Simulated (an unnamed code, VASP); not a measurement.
# Cd: VASP beside the unnamed code

Contents of INCAR:

```
PREC = Accurate
ENCUT = 630
EDIFF = 1E-6
ISMEAR = 0
SIGMA = 0.15
LREAL = False
LASPH = True
NELM = 120
ALGO = Normal
ISIF = 2
LWAVE = False
LCHARG = True
GGA = PS
LELF = True
LVHAR = True
NBANDS = 27
GGA_COMPAT = False
```

File KPOINTS:

```
regular mesh
0
Gamma
  18 18 8
```

The input POSCAR:

```
Cd
1.0
    2.8597176077      0.0000000000      0.0000000000
   -1.4298588039      2.4765880960      0.0000000000
    0.0000000000      0.0000000000      5.6176500000
Cd
2
Direct
    0.3333333333      0.6666666667      0.2500000000
    0.6666666667      0.3333333333      0.7500000000
```

Input for the unnamed code:

```yaml
crystal:
  lattice:
    - [2.8597176077, 0.0, 0.0]
    - [-1.4298588039, 2.476588096, 0.0]
    - [0.0, 0.0, 5.61765]
  atoms:
    - { symbol: Cd, position: [0.3333333333, 0.6666666667, 0.25] }
    - { symbol: Cd, position: [0.6666666667, 0.3333333333, 0.75] }
basis:
  ecutwfc: 420
kpoints:
  mp_grid: { grid: [18, 18, 8] }
hamiltonian:
  xc: pbesol
scf:
  occupations: { method: gaussian, width: 0.15 }
output:
  forces: true
  stress: true
  eigenvalues: true
```

Change from the starting cell: strain -0.0400 x Voigt [1, 1, 0, 0, 0, 0], atoms carried along.

Alike in both runs: task single point; functional PBEsol; k mesh 18 × 18 × 8; occupations gaussian, width 0.15 eV; no spin polarisation.

|  | VASP | unnamed code |
| --- | --- | --- |
| version | VASP 6.6.1 | unnamed code |
| potentials or method | VASP PAW PBE potentials, release 64 (Cd_sv_GW) | scalar-relativistic, plane waves, PAW |
| plane-wave cutoff (eV) | 630 | 420 |
| valence electrons in the cell | 40 | 40 |

|  | VASP | unnamed code | unnamed code less VASP |
| --- | --- | --- | --- |
| gap on the k mesh at the Fermi level (eV) | none | none | - |
| pressure (GPa) | 4.8 | 5.1 | +0.28 |
| traceless stress, the component that is largest in VASP (GPa) | -3.27 | -3.27 | +0.006 |

VASP's potentials were made for PBE, not for PBEsol. A gap of «none» marks a metal or a gap that the smearing closes. With one functional, cell and mesh, what is left measures potentials, basis and numerics.

Run times:

|  | VASP | unnamed code |
| --- | --- | --- |
| wall time | not given | 7.8 s |
| run on | 1 core | 1 thread |
| processor | AMD EPYC 9R14 (Zen 4) | Arm Neoverse V1 |
| launch command | `mpirun -np 1 vasp_std > vasp.out` | `dft run input.yaml --threads 1 --pin off --max-ram 2560MiB --backend cpu --events-out ev --progress --plain --runs-dir out` |

Each run was timed once on a host shared with other jobs, which can slow it. A time includes anything else that the run computed. The unnamed code was a development build.
